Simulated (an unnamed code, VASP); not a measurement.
**C in VASP and in the unnamed code**

```
C
1.0
     2.48962    0.00000    0.00000
    -1.24481    2.15608    0.00000
     0.00000    0.00000    8.21427
C
8
Cartesian
  0.0000 0.0000 0.8114
  0.0000 0.0000 4.9185
  0.0000 0.0000 3.2957
  0.0000 0.0000 7.4029
  0.0000 1.4374 1.2404
  1.2448 0.7187 5.3475
  0.0000 1.4374 2.8668
  1.2448 0.7187 6.9739
```

Change from the starting cell: mode 21 frozen in at +0.048 Å, strain +e along z and -e/2 along x and y +0.0000.

Alike in both runs: task single point; functional LDA; k mesh 12 × 12 × 4; occupations gaussian, width 0.05 eV; no spin polarisation.

```csv
,VASP,unnamed code
version,VASP 6.6.1,unnamed code
potentials or method,"VASP PAW LDA potentials, release 64 (C), cutoff 520 eV","scalar-relativistic, plane waves, PAW"
valence electrons in the cell,32,32
```

The unnamed code gave:

- gap on the k mesh at the Fermi level (eV): 2.91
- least direct gap on the mesh (eV): 2.91
- pressure (GPa): 3.1
- traceless stress, the component that is largest in VASP (GPa): -0.58
- rms of the force components (eV/Å): 1.573

Q: Which values does VASP return?

A: gap on the k mesh at the Fermi level (eV): 2.91; least direct gap on the mesh (eV): 2.91; pressure (GPa): 4.8; traceless stress, the component that is largest in VASP (GPa): -1.00; rms of the force components (eV/Å): 1.583.

LDA's correlation is that of Perdew and Zunger in VASP and of Perdew and Wang (1992) in the unnamed code. Atom by atom the forces differ by 0.010 eV/Å (rms over components).

How long it took:

|  | VASP | unnamed code |
| --- | --- | --- |
| wall time | not given | 4.5 s |
| run on | 1 core | 2 threads |
| processor | AMD EPYC 7R13 (Zen 3) | Arm Neoverse N1 |
| launch command | `mpirun -np 1 vasp_std > vasp.out` | `dft run input.yaml --threads 2 --pin off --max-ram 4096MiB --backend cpu --events-out ev --progress --plain --runs-dir out` |

Each run was timed once on a shared host, so it is rough. A run may also have computed things that aren't shown. The unnamed code was a development build.
